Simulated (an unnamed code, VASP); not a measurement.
**CoO in VASP and in the unnamed code**

```
Co O
1.0
     3.19906    0.00000    0.00000
    -1.59953    2.77047    0.00000
     0.00000    0.00000    5.34139
Co O
2 2
Cartesian
  0.0000 0.0000 0.0369
  0.0000 1.8470 2.7076
  0.0000 0.0000 1.9662
  0.0000 1.8470 4.6368
```

Change from the starting cell: equal strain along all axes, cell held, atoms relaxed: +1.0 %.

Alike in both runs: functional PBE; k mesh 12 × 12 × 8; occupations gaussian, width 0.01 eV; collinear spin.

The unnamed code relaxed the structure, and its values are those at the end. VASP's run is a single point on that final structure, the one shown.

|  | VASP | unnamed code |
| --- | --- | --- |
| version | VASP 6.6.1 | unnamed code |
| potentials or method | VASP PAW PBE potentials, release 64 (Co, O) | scalar-relativistic, plane waves, PAW |
| plane-wave cutoff (eV) | 520 | 420 |
| valence electrons in the cell | 30 | 46 |

|  | VASP | unnamed code | unnamed code less VASP |
| --- | --- | --- | --- |
| gap on the k mesh at the Fermi level (eV) | 0.23 | 0.20 | -0.029 |
| least direct gap on the mesh (eV) | 0.28 | 0.26 | -0.019 |
| pressure (GPa) | -3.7 | -3.7 | +0.03 |
| rms of the force components (eV/Å) | 0.003 | 0.001 | -0.0024 |
| net moment per atom (μB) | 0.00 | 0.00 | 0.000 |
| size of the moment on the site where the two differ most (μB) | 2.31 | 2.15 | -0.161 |

Site moments also hang on the region over which each program counts them. The functional is the same, so the differences come from potentials, cutoffs and numerics. VASP's potentials hold 30 valence electrons a cell and the unnamed code's 46, so a difference there can come from the potentials and not from the codes. The unnamed code's warnings: stress scf threshold loose.

How long it took:

- unnamed code: 111 s of wall time on 1 thread of an Intel Xeon at 2.7 GHz, started by `dft run input.yaml --threads 1 --pin off --max-ram 2560MiB --backend cpu --events-out ev --progress --plain --runs-dir out`.

Each run was timed once on a shared host, so it is rough. The unnamed code's time covers its whole relaxation, of 3 steps. The unnamed code was a development build. These times show the scale of the cost.
